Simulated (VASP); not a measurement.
# Te2Mo in VASP: further runs, part 2 of 2

VASP 6.6.1. The steps go on from the part before.

### 5 Single point, PBE+D3(BJ)

INCAR

```
PREC = Accurate
ENCUT = 400
EDIFF = 1E-6
ISMEAR = 0
SIGMA = 0.02
LREAL = F
LASPH = T
NELM = 120
ALGO = Normal
ISIF = 2
LWAVE = F
LCHARG = T
LDIPOL = T
IDIPOL = 3
DIPOL = 0.5 0.5 0.500
GGA = PE
IVDW = 12
LELF = T
LVHAR = T
LVACPOTAV = T
NBANDS = 20
GGA_COMPAT = F
NELMDL = -8
```

KPOINTS

```
regular mesh
0
Gamma
  9 9 1
```

POSCAR

```
Te2Mo
1.0
    3.4350000000      0.0000000000      0.0000000000
   -1.7175000000      2.9747972620      0.0000000000
    0.0000000000      0.0000000000     32.0000000000
Mo Te
1 2
Direct
    0.0000000000      0.0000000000      0.5000000000
    0.3333333333      0.6666666667      0.5597187500
    0.3333333333      0.6666666667      0.4402812500
```

Potentials or basis: VASP PAW PBE potentials, release 64 (Mo_sv, Te).

Command:

```bash
> cat potpaw_PBE.64/Mo_sv/POTCAR potpaw_PBE.64/Te/POTCAR > POTCAR
> mpirun -np 1 vasp_std > vasp.out
```

OUTCAR:

```text
PREC = Accurate
   ENCUT = 400
   EDIFF = 1E-6
   ISMEAR = 0
   LREAL = F
   LASPH = T
   NELM = 120
   ISIF = 2
   GGA = PE
   IVDW = 12
   NELMDL = -8
 IVDW          = 12

 ion  position               nearest neighbor table
   1  0.000  0.000  0.500-   2 2.75   3 2.75   2 2.75   3 2.75   2 2.75   3 2.75
   2  0.333  0.667  0.560-   1 2.75   1 2.75   1 2.75
   3  0.333  0.667  0.440-   1 2.75   1 2.75   1 2.75

  LATTYP: Found a hexagonal cell.
 ALAT       =     3.4350000000
 C/A-ratio  =     9.3158660844

  Lattice vectors:

[... 462 lines left out ...]

  FORCE on cell =-STRESS in cart. coord.  units (eV):
  Direction    XX          YY          ZZ          XY          YZ          ZX
  --------------------------------------------------------------------------------------
  -------------------------------------------------------------------------------------
  Total       0.22238     0.22238    -3.28720     0.00000    -0.00000     0.00000
  in kB       1.08962     1.08962   -16.10657     0.00000    -0.00000     0.00000
  external pressure =       -4.64 kB  Pullay stress =        0.00 kB

 VOLUME and BASIS-vectors are now :
 -----------------------------------------------------------------------------
  energy-cutoff  :      400.00
  volume of cell :      326.99
      direct lattice vectors                 reciprocal lattice vectors
     3.435000000  0.000000000  0.000000000     0.291120815  0.168078681  0.000000000
    -1.717500000  2.974797262  0.000000000     0.000000000  0.336157362  0.000000000
     0.000000000  0.000000000 32.000000000     0.000000000  0.000000000  0.031250000

 POSITION                                       TOTAL-FORCE (eV/Angst)
 -----------------------------------------------------------------------------------
      0.00000      0.00000     16.00000        -0.000000      0.000000      0.000000
     -0.00000      1.98320     17.91100         0.000000      0.000000     -0.831038
     -0.00000      1.98320     14.08900         0.000000     -0.000000      0.831038
 -----------------------------------------------------------------------------------
    total drift:                                0.000000     -0.000000     -0.000000

  FREE ENERGIE OF THE ION-ELECTRON SYSTEM (eV)
  ---------------------------------------------------
  free  energy   TOTEN  =       -19.1232700183 eV

  energy  without entropy=      -19.1232700183  energy(sigma->0) =      -19.12327002

 vacuum level on the upper side and lower side of the slab         2.918         2.918
```

OSZICAR:

```text
N       E                     dE             d eps       ncg     rms          rms(c)
DAV:   1     0.112485243627E+03    0.11249E+03   -0.11200E+04   672   0.773E+02
DAV:   2    -0.887365877834E+01   -0.12136E+03   -0.11931E+03   664   0.168E+02
DAV:   3    -0.184053693084E+02   -0.95317E+01   -0.94380E+01   680   0.407E+01
[... 17 lines left out ...]
DAV:  21    -0.178995843731E+02   -0.33848E-04   -0.74590E-07   496   0.397E-03    0.351E-03
DAV:  22    -0.178996053948E+02   -0.21022E-04   -0.48903E-07   484   0.176E-03    0.184E-03
DAV:  23    -0.178996105395E+02   -0.51448E-05   -0.84362E-08   428   0.135E-03    0.466E-04
DAV:  24    -0.178996146112E+02   -0.40717E-05   -0.88483E-08   392   0.929E-04    0.518E-04
DAV:  25    -0.178996151816E+02   -0.57031E-06   -0.59527E-09   348   0.366E-04
   1 F= -.19123270E+02 E0= -.19123270E+02  d E =-.550822E-11
```

stdout:

```text
POSCAR found type information on POSCAR MoTe
 POSCAR found :  2 types and       3 ions
 scaLAPACK will be used
 LDA part: xc-table for (Slater+PW92), standard interpolation
 POSCAR, INCAR and KPOINTS ok, starting setup
 FFT: planning ... GRIDC
 FFT: planning ... GRID_SOFT
 FFT: planning ... GRID
 WAVECAR not read
 entering main loop
```

It took 48 s on 1 thread of Intel Xeon 6975P-C (Granite Rapids), shared host; peak memory 0.36 GiB.

What came out:

| Quantity | Value |
| --- | --- |
| Free energy | -19.1233 eV |
| Largest force | 0.831 eV/Å |
| Band gap on the k mesh | 1.04 eV, indirect (least direct gap 1.40 eV) |
| Dispersion energy per atom | -0.408 eV |
| Ionisation potential of the upper face | 4.63 eV |

Forces on the atoms (eV/Å):
```
Mo   0.000  0.000  0.000
Te   0.000  0.000 -0.831
Te   0.000  0.000  0.831
```

Caveat: spin-orbit coupling is left out, which moves the levels of the heavy elements.

### 6 Single point, PBE+D3(BJ)

This run uses another cell than the first one, of 113.48 Å³/atom, 1.041 times its volume.

INCAR

```
PREC = Accurate ; ENCUT = 400
EDIFF = 1E-6 ; ISMEAR = 0
SIGMA = 0.02 ; LREAL = False
LASPH = True ; NELM = 120
ALGO = Normal ; ISIF = 2
LWAVE = False ; LCHARG = False
LDIPOL = True ; IDIPOL = 3
DIPOL = 0.5 0.5 0.500 ; GGA = PE
IVDW = 12 ; NBANDS = 20
GGA_COMPAT = False ; NELMDL = -8
```

KPOINTS is that of step 5.

POSCAR

```
Te2Mo
1.0
    3.5050000000      0.0000000000      0.0000000000
   -1.7525000000      3.0354190403      0.0000000000
    0.0000000000      0.0000000000     32.0000000000
Mo Te
1 2
Direct
    0.0000000000      0.0000000000      0.5000000000
    0.3333333333      0.6666666667      0.5523437500
    0.3333333333      0.6666666667      0.4476562500
```

Potentials or basis: VASP PAW PBE potentials, release 64 (Mo_sv, Te).

Command:

```bash
> cat potpaw_PBE.64/Mo_sv/POTCAR potpaw_PBE.64/Te/POTCAR > POTCAR
> mpirun -np 1 vasp_std > vasp.out
```

OUTCAR:

```text
PREC = Accurate
   ENCUT = 400
   EDIFF = 1E-6
   ISMEAR = 0
   LREAL = False
   LASPH = True
   NELM = 120
   ISIF = 2
   GGA = PE
   IVDW = 12
   NELMDL = -8
 IVDW          = 12

 ion  position               nearest neighbor table
   1  0.000  0.000  0.500-   2 2.63   3 2.63   2 2.63   3 2.63   2 2.63   3 2.63
   2  0.333  0.667  0.552-   1 2.63   1 2.63   1 2.63   3 3.35
   3  0.333  0.667  0.448-   1 2.63   1 2.63   1 2.63   2 3.35

  LATTYP: Found a hexagonal cell.
 ALAT       =     3.5050000000
 C/A-ratio  =     9.1298145506

  Lattice vectors:

 A1 = (   3.5050000000,   0.0000000000,   0.0000000000)
 A2 = (  -1.7525000000,   3.0354190403,   0.0000000000)
 A3 = (   0.0000000000,   0.0000000000,  32.0000000000)

Analysis of symmetry for initial positions (statically):
=====================================================================
 Subroutine PRICEL returns:
 Original cell was already a primitive cell.

 Routine SETGRP: Setting up the symmetry group for a
 hexagonal supercell.

 Subroutine GETGRP returns: Found 12 space group operations
 (whereof 12 operations were pure point group operations)
 out of a pool of 24 trial point group operations.

The static configuration has the point symmetry D_3h.

[... 159 lines left out ...]
 Fermi energy:        -2.2308687966

 k-point     1 :       0.0000    0.0000    0.0000
  band No.  band energies     occupation
      1     -62.7440      2.00000
      2     -36.9454      2.00000
      3     -36.8577      2.00000
      4     -36.8577      2.00000
      5     -15.2236      2.00000
      6     -13.8497      2.00000
[... 265 lines left out ...]
     19       3.4262      0.00000
     20       5.4911      0.00000

------------------------ aborting loop because EDIFF is reached ----------------------------------------

 vacuum level on the upper side and lower side of the slab       (xc-potential included)        -0.013        -0.013

 Edisp (eV)   -1.24064

 E8    (eV) :    -0.6057

  FORCE on cell =-STRESS in cart. coord.  units (eV):
  Direction    XX          YY          ZZ          XY          YZ          ZX
  --------------------------------------------------------------------------------------
  -------------------------------------------------------------------------------------
  Total       3.06292     3.06292     7.85732    -0.00000     0.00000     0.00000
  in kB      14.41418    14.41418    36.97673    -0.00000     0.00000     0.00000
  external pressure =       21.94 kB  Pullay stress =        0.00 kB

 VOLUME and BASIS-vectors are now :
 -----------------------------------------------------------------------------
  energy-cutoff  :      400.00
  volume of cell :      340.45
      direct lattice vectors                 reciprocal lattice vectors
     3.505000000  0.000000000  0.000000000     0.285306705  0.164721903  0.000000000
    -1.752500000  3.035419040  0.000000000     0.000000000  0.329443806  0.000000000
     0.000000000  0.000000000 32.000000000     0.000000000  0.000000000  0.031250000

 POSITION                                       TOTAL-FORCE (eV/Angst)
 -----------------------------------------------------------------------------------
      0.00000      0.00000     16.00000         0.000000     -0.000000      0.000000
     -0.00000      2.02361     17.67500        -0.000000      0.000000      2.380416
     -0.00000      2.02361     14.32500        -0.000000     -0.000000     -2.380416
 -----------------------------------------------------------------------------------
    total drift:                                0.000000     -0.000000     -0.000000

  FREE ENERGIE OF THE ION-ELECTRON SYSTEM (eV)
  ---------------------------------------------------
  free  energy   TOTEN  =       -18.8905995365 eV

  energy  without entropy=      -18.8905995365  energy(sigma->0) =      -18.89059954

 vacuum level on the upper side and lower side of the slab         2.848         2.848
```

Wall time 48 s (1 thread of Intel Xeon 6975P-C (Granite Rapids), shared host); peak memory 0.35 GiB.

What came out:

```
Free energy                : -18.8906 eV
Largest force              : 2.380 eV/Å
Band gap on the k mesh     : 1.00 eV, direct
Dispersion energy per atom : -0.414 eV
```

Forces in eV/Å, atoms in the order of the input:
```
Mo   0.000  0.000  0.000
Te   0.000  0.000  2.380
Te   0.000  0.000 -2.380
```

Caveat: spin-orbit coupling is left out, which moves the levels of the heavy elements.
